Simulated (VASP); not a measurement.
# Mg16HO16 (a cell with a defect) in VASP: single point with PBE

Aim: the single point of Mg16HO16 (a cell with a defect) with PBE.

Program: VASP 6.6.1. These are calculated values, not measurements. Logs are shortened: lines on timing, memory, paths and dates and some standing lists are left out, and cuts for length are marked.

### Step 1. The cell of the first run

The cell holds a defect, 33 atoms: a = 7.369 Å, b = 7.369 Å, c = 7.369 Å, α = 109.47°, β = 109.47°, γ = 109.47°.

### Step 2. Single point, PBE

The input, INCAR:

```
SYSTEM = Mg16HO16
PREC = Accurate
ENCUT = 520
EDIFF = 1E-6
ISMEAR = -1
SIGMA = 0.01
LREAL = Auto
LASPH = .True.
NELM = 120
ALGO = Normal
ISIF = 2
LWAVE = .False.
LCHARG = .False.
GGA = PE
NELECT = 128.0
NBANDS = 86
GGA_COMPAT = .False.
```

The input, KPOINTS:

```
Automatic mesh
0
Gamma
  1 1 1
  0 0 0
```

The input, POSCAR:

```
Mg16HO16
1.0
   -4.2543812300      4.2543812300      4.2543812300
    4.2543812300     -4.2543812300      4.2543812300
    4.2543812300      4.2543812300     -4.2543812300
Mg O H
16 16 1
Direct
   -0.0049496034     -0.0014609645     -0.0005631841
    0.0011979415      0.2509514174      0.7533051992
   -0.0054017256      0.5002544166      0.5011241082
    0.0011644467      0.7524529014      0.2519046700
    0.2481765133      0.0026170668      0.7524399735
    0.2431304211      0.2460273171      0.5031423806
    0.2430981015      0.5022313198      0.2468519964
    0.2482197629      0.7516057746      0.0035215462
    0.4964874763     -0.0011156734      0.5007758790
    0.4982799814      0.2450670130      0.2459014469
    0.4965322536      0.4999528451     -0.0002810044
    0.4904306613      0.7601039552      0.7609247561
    0.7486737384      0.0038077218      0.2498852224
    0.7486885467      0.2489964916      0.0047429929
    0.7609805810      0.4843552772      0.7707493341
    0.7607289580      0.7697376711      0.4852662205
    0.0026215328      0.0056473547      0.5008878812
    0.0014070201      0.2525831471      0.2534817502
    0.0027236628      0.5000602638      0.0066236424
   -0.0211136462      0.7419308072      0.7428464515
    0.2486387427      0.0029260424      0.2517629338
    0.2486235819      0.2508449390      0.0037475485
    0.2471000936      0.5021578661      0.7514982384
    0.2471047946      0.7506674478      0.5030704547
    0.4957347229      0.0014164222      0.0022791799
    0.4980674945      0.2497378450      0.7520219339
    0.5009682689      0.5035752285      0.5040479177
    0.4980868863      0.7512298093      0.2505195097
    0.7447730536     -0.0043001553      0.7474884896
    0.7471262748      0.2500409443      0.5028817081
    0.7471536583      0.5019912144      0.2508276627
    0.7447501361      0.7465729629     -0.0035516328
    0.6550876260      0.6199755869      0.6209918334
```

Potentials or basis: VASP PAW PBE potentials, release 64 (Mg, O, H).

Run with:

```sh
$ cat potpaw_PBE.64/Mg/POTCAR potpaw_PBE.64/O/POTCAR potpaw_PBE.64/H/POTCAR > POTCAR
$ mpirun -np 1 vasp_gam > vasp.out
```

OUTCAR:

```text
SYSTEM = Mg16HO16
   PREC = Accurate
   ENCUT = 520
   EDIFF = 1E-6
   ISMEAR = -1
   LREAL = Auto
   LASPH = .True.
   NELM = 120
   ISIF = 2
   GGA = PE
   NELECT = 128.0

 ion  position               nearest neighbor table
   1  0.995  0.999  0.999-  20 2.12  32 2.12  29 2.12  21 2.13  22 2.13  18 2.13  14 2.99  13 2.99
                             2 3.00   4 3.00   8 3.01   5 3.01  10 3.03   7 3.03   6 3.03  12 3.04
   2  0.001  0.251  0.753-  22 2.12  23 2.12  17 2.12  19 2.13  30 2.14  29 2.15  15 2.85  16 2.90
                             6 2.96   7 2.97   5 2.98  11 2.98   1 3.00   8 3.01   3 3.02  13 3.03
   3  0.995  0.500  0.501-  30 2.12  31 2.13  20 2.13  23 2.13  24 2.13  18 2.14  12 2.98  14 2.99
                            10 2.99  13 2.99   4 3.02   2 3.02   5 3.02   8 3.02   6 3.03   7 3.03
   4  0.001  0.752  0.252-  21 2.12  24 2.12  19 2.12  17 2.13  31 2.14  32 2.15  16 2.85  15 2.90
                             7 2.96   6 2.97   9 2.98   8 2.98   1 3.00   5 3.01   3 3.02  14 3.03
   5  0.248  0.003  0.752-  26 2.12  25 2.12  22 2.12  17 2.13  24 2.13  20 2.22  12 2.92  16 2.94
                             6 2.96  10 2.97   2 2.98  11 2.99   9 3.01   1 3.01  14 3.01   4 3.01
   6  0.243  0.246  0.503-  17 2.04  18 2.12  21 2.13  26 2.13  23 2.13  27 2.19   2 2.96   5 2.96
                             4 2.97  13 2.98  11 2.99   9 3.01   3 3.03   1 3.03  10 3.08   7 3.08
   7  0.243  0.502  0.247-  19 2.04  18 2.12  22 2.13  28 2.13  24 2.13  27 2.19   4 2.96   8 2.96
                             2 2.97  14 2.98   9 2.99  11 3.01   3 3.03   1 3.03  10 3.08   6 3.08
   8  0.248  0.752  0.004-  28 2.12  25 2.12  21 2.12  19 2.13  23 2.13  20 2.22  12 2.92  15 2.94
                             7 2.96  10 2.97   4 2.98   9 2.99  11 3.01   1 3.01  13 3.01   2 3.01
   9  0.496  0.999  0.501-  29 2.12  28 2.13  30 2.13  24 2.13  26 2.13  21 2.13  15 2.93  16 2.98
[... 10 lines left out ...]
                            13 2.95  10 2.96   7 2.98   3 2.99   1 2.99   5 3.01  11 3.03   4 3.03
  15  0.761  0.484  0.771-  33 1.87  19 1.97  26 2.05  30 2.09  32 2.16  20 2.16  27 2.33  14 2.83
                             2 2.85   4 2.90   9 2.93   8 2.94  11 2.98   3 3.04   1 3.10   6 3.12
  16  0.761  0.770  0.485-  33 1.87  17 1.97  28 2.05  31 2.09  29 2.16  20 2.16  27 2.32  13 2.83
                             4 2.85   2 2.90  11 2.93   5 2.94   9 2.98   3 3.04   1 3.10   7 3.12
  17  0.003  0.006  0.501-  16 1.97   6 2.04   2 2.12   5 2.13   4 2.13  13 2.14
  18  0.001  0.253  0.253-  14 2.12  13 2.12   6 2.12   7 2.12   1 2.13   3 2.14
  19  0.003  0.500  0.007-  15 1.97   7 2.04   4 2.12   8 2.13   2 2.13  14 2.14
  20  0.979  0.742  0.743-   1 2.12   3 2.13  15 2.16  16 2.16   8 2.22   5 2.22
  21  0.249  0.003  0.252-  10 2.12   4 2.12   8 2.12   6 2.13   9 2.13   1 2.13
  22  0.249  0.251  0.004-  10 2.12   2 2.12   5 2.12   7 2.13  11 2.13   1 2.13
  23  0.247  0.502  0.751-  12 2.10   2 2.12  11 2.13   8 2.13   6 2.13   3 2.13
  24  0.247  0.751  0.503-  12 2.09   4 2.12   9 2.13   5 2.13   7 2.13   3 2.13
  25  0.496  0.001  0.002-  12 2.03  10 2.06  14 2.12  13 2.12   8 2.12   5 2.12
  26  0.498  0.250  0.752-  15 2.05   5 2.12  11 2.12   6 2.13   9 2.13  14 2.14
  27  0.501  0.504  0.504-  33 0.99   7 2.19  10 2.19   6 2.19  12 2.23  16 2.32  15 2.33
  28  0.498  0.751  0.251-  16 2.05   8 2.12   9 2.13   7 2.13  11 2.13  13 2.14
  29  0.745  0.996  0.747-   9 2.12   1 2.12  12 2.15   2 2.15  14 2.16  16 2.16
  30  0.747  0.250  0.503-  15 2.09   3 2.12   9 2.13  13 2.13  10 2.13   2 2.14
  31  0.747  0.502  0.251-  16 2.09   3 2.13  11 2.13  14 2.13  10 2.13   4 2.14
  32  0.745  0.747  0.996-  11 2.12   1 2.12  12 2.15   4 2.15  13 2.16  15 2.16
[... 200 lines left out ...]
   GGA     = PE    functional components
   LHFCALC =     F    Hartree Fock is set to
   AEXX    =    0.0000 exact exchange contribution
   IVDW    =     0    specifies the selected vdW correction
   LEPSILON=     F    determine dielectric tensor
   LRPA    =     F    only Hartree local field effects (RPA)
 non-spin polarized calculation
  energy-cutoff  :      520.00
  volume of cell :      308.01
 maximum number of plane-waves:      4196
 NGX is ok and might be reduce to    54

 number of electron     127.9999998 magnetization

 Free energy of the ion-electron system (eV)
  ---------------------------------------------------
  ext. energy  EPLUGINS =         0.00000000
  ---------------------------------------------------
  free energy    TOTEN  =      -196.96154965 eV

  energy without entropy =     -196.96154965  energy(sigma->0) =     -196.96154965

 E-fermi :   3.3403     XC(G=0): -10.9185

 val. band max:        3.0430910449   @ k =   0.0000   0.0000   0.0000
 cond. band min:       7.3181007602   @ k =   0.0000   0.0000   0.0000
 fundamental gap:      4.2750097152
 Fermi energy:         3.3402910480

 k-point     1 :       0.0000    0.0000    0.0000
  band No.  band energies     occupation
      1     -16.5527      2.00000
      2     -13.9366      2.00000
      3     -13.1760      2.00000
      4     -13.1263      2.00000
      5     -12.8936      2.00000
      6     -12.8805      2.00000
[... 68 lines left out ...]
     75      12.2147      0.00000
     76      12.2496      0.00000
 [bands above 76 left out]

------------------------ aborting loop because EDIFF is reached ----------------------------------------

  FORCE on cell =-STRESS in cart. coord.  units (eV):
  Direction    XX          YY          ZZ          XY          YZ          ZX
  --------------------------------------------------------------------------------------
  -------------------------------------------------------------------------------------
  Total       -7.0310048     -4.9933306     -5.0230624     -0.9803482     -3.3838540     -0.9704490
  in kB      -36.5728474    -25.9735734    -26.1282278     -5.0994311    -17.6016342     -5.0479388
  external PRESSURE =     -29.5582162 kB  Pullay stress =       0.0000000 kB

 VOLUME and BASIS-vectors are now :
 -----------------------------------------------------------------------------
  energy-cutoff  :      520.00
  volume of cell :      308.01
      direct lattice vectors                 reciprocal lattice vectors
    -4.254381230  4.254381230  4.254381230     0.000000000  0.117525904  0.117525904
     4.254381230 -4.254381230  4.254381230     0.117525904  0.000000000  0.117525904
     4.254381230  4.254381230 -4.254381230     0.117525904  0.117525904  0.000000000

 POSITION                                       TOTAL-FORCE (eV/Angst)
 -----------------------------------------------------------------------------------
      4.26683      4.23714      4.22950        -0.006295      0.007146      0.007169
      4.26739      2.14230     -2.13211        -0.004049      0.004319      0.006765
      0.02885      4.23510      4.22770        -0.001857      0.006152      0.006088
      4.26797     -2.12457      2.13448        -0.006034      0.006671      0.005489
      2.15646      4.24587     -2.13420        -0.001732      0.003671      0.000494
      2.15288      2.12824     -0.05950        -0.005057     -0.000808     -0.007593
[... 25 lines left out ...]
      4.24703      4.23152      2.10539        -0.021595     -0.015258      0.006320
      2.49256      2.79132      2.78267         0.153188     -0.021217     -0.019102
 -----------------------------------------------------------------------------------
    total drift:                                0.003878      0.002318      0.006781

  FREE ENERGIE OF THE ION-ELECTRON SYSTEM (eV)
  ---------------------------------------------------
  free  energy   TOTEN  =      -196.9615496542 eV

  energy  without entropy=     -196.9615496542  energy(sigma->0) =     -196.96154965
```

stdout:

```text
POSCAR found type information on POSCAR MgO H
 POSCAR found :  3 types and      33 ions
 scaLAPACK will be used
 LDA part: xc-table for (Slater+PW92), standard interpolation
 POSCAR, INCAR and KPOINTS ok, starting setup
 FFT: planning ... GRIDC
 FFT: planning ... GRID_SOFT
 FFT: planning ... GRID
 WAVECAR not read
 entering main loop
 the old and the new charge density differ
 old charge density:   129.00000 new  128.00000
    0.285E+01
```

It took 2 min on 1 thread of Intel Xeon 8481C, shared host; peak memory 0.41 GiB.

What came out:

- Free energy: -196.9615 eV
- Largest force: 0.200 eV/Å

Forces in eV/Å, atoms in the order of the input:
```
Mg  -0.006  0.007  0.007
Mg  -0.004  0.004  0.007
Mg  -0.002  0.006  0.006
Mg  -0.006  0.007  0.005
Mg  -0.002  0.004  0.000
Mg  -0.005 -0.001 -0.008
Mg  -0.002 -0.008  0.003
Mg  -0.002  0.000  0.005
Mg  -0.006  0.004  0.004
Mg  -0.015 -0.003 -0.003
Mg  -0.005  0.004  0.002
Mg   0.040 -0.013 -0.013
Mg   0.000  0.007  0.001
Mg  -0.002 -0.002  0.009
Mg  -0.013  0.018  0.025
Mg  -0.017  0.024  0.027
O   -0.003  0.002  0.006
O   -0.004  0.003  0.003
O   -0.007  0.007  0.001
O   -0.004  0.037  0.037
O    0.002  0.003  0.004
O    0.003  0.004  0.005
O   -0.003  0.004  0.006
O   -0.004  0.004  0.005
O    0.004  0.010  0.010
O   -0.005  0.006  0.012
O   -0.053 -0.127 -0.145
O   -0.003  0.014  0.001
O   -0.022  0.007 -0.015
O    0.005 -0.001  0.006
O    0.010  0.006 -0.002
O   -0.022 -0.015  0.006
H    0.153 -0.021 -0.019
```

Levels at points of the mesh, in eV from the Fermi level:
```
           k point  band 60  band 61  band 62  band 63  band 64  band 65  band 66  band 67  band 68  band 69
(0.00, 0.00, 0.00)    -0.77    -0.74    -0.35    -0.30    -0.30     3.98     7.25     8.55     8.63     8.69
```

Caveat: the k points lie up to 1.04 Å⁻¹ apart, too coarse for converged energies, forces and pressures; the cell carries a net charge on a neutralising background, which shifts energy and pressure; the cell is charged against a uniform background, so pressure and absolute levels hang on convention.
